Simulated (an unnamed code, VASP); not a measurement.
# ScRu3: VASP beside the unnamed code

Contents of INCAR:

```
  PREC = Accurate
  ENCUT = 600
  EDIFF = 1E-6
  ISMEAR = 0
  SIGMA = 0.1
  LREAL = F
  LASPH = T
  NELM = 80
  ALGO = Normal
  ISIF = 3
  LWAVE = F
  LCHARG = F
  GGA = PE
  IBRION = 2
  NSW = 90
  EDIFFG = -0.04
```

KPOINTS

```
Automatic mesh
0
Gamma
  4 4 4
```

File POSCAR:

```
ScRu3
1.0
    4.7576191800      0.0000000000      0.0000000000
    0.0000000000      4.7576191800      0.0000000000
    0.0000000000      0.0000000000      4.7576191800
Sc Ru
2 6
Direct
    0.0000000000      0.0000000000      0.0000000000
    0.5000000000      0.5000000000      0.5000000000
    0.2500000000      0.0000000000      0.5000000000
    0.5000000000      0.7500000000      0.0000000000
    0.7500000000      0.0000000000      0.5000000000
    0.5000000000      0.2500000000      0.0000000000
    0.0000000000      0.5000000000      0.7500000000
    0.0000000000      0.5000000000      0.2500000000
```

Input for the unnamed code:

```yaml
crystal:
  lattice:
    - [4.75761918, 0.0, 0.0]
    - [0.0, 4.75761918, 0.0]
    - [0.0, 0.0, 4.75761918]
  atoms:
    - { symbol: Sc, position: [0.0, 0.0, 0.0] }
    - { symbol: Sc, position: [0.5, 0.5, 0.5] }
    - { symbol: Ru, position: [0.25, 0.0, 0.5] }
    - { symbol: Ru, position: [0.5, 0.75, 0.0] }
    - { symbol: Ru, position: [0.75, 0.0, 0.5] }
    - { symbol: Ru, position: [0.5, 0.25, 0.0] }
    - { symbol: Ru, position: [0.0, 0.5, 0.75] }
    - { symbol: Ru, position: [0.0, 0.5, 0.25] }
basis:
  ecutwfc: 420
kpoints:
  mp_grid: { grid: [4, 4, 4] }
hamiltonian:
  xc: pbe
scf:
  occupations: { method: gaussian, width: 0.1 }
  lower_state_search: "off"
output:
  forces: true
  stress: true
  eigenvalues: true
relax:
  adjacent_minimum: "off"
  f_tol: 0.04
  max_steps: 70
  cell: { stress_tol: 0.4 }
```

Change from the starting cell: species swapped into the Nb3Tl type (Pm-3n, No. 223).

Alike in both runs: task relaxation of cell and atoms; functional PBE; k mesh 4 × 4 × 4; occupations gaussian, width 0.1 eV; no spin polarisation.

```csv
,VASP,unnamed code
version,VASP 6.6.1,unnamed code
potentials or method,"VASP PAW PBE potentials, release 64 (Sc_sv, Ru_pv), cutoff 600 eV","scalar-relativistic, plane waves, PAW"
valence electrons in the cell,106,118
```

```csv
,VASP,unnamed code,unnamed code less VASP
"gap on the k mesh at the Fermi level, each at its own relaxed structure (eV)",none,none,-
relaxed volume (Å³/atom),15.49,15.48,-0.003
relaxed length of the cell vector where the two differ most in proportion (Å),4.985,4.985,-0.0004
```

A gap of «none» marks a metal or a gap that the smearing closes. VASP's potentials hold 106 valence electrons a cell and the unnamed code's 118, so a difference there can come from the potentials and not from the codes.

Noted on VASP's run: the volume moved by over 15 %.

Cost of the runs:

- unnamed code: 21 s of wall time on 1 thread of an Arm Neoverse V1, started by `dft run input.yaml --threads 1 --pin off --max-ram 2560MiB --backend cpu --events-out ev --progress --plain --runs-dir out`.

Each time is that of a single run on a host shared with other jobs, which can slow it. The unnamed code's time covers its whole relaxation, of 4 steps. The unnamed code was a development build. These times show the scale of the cost.
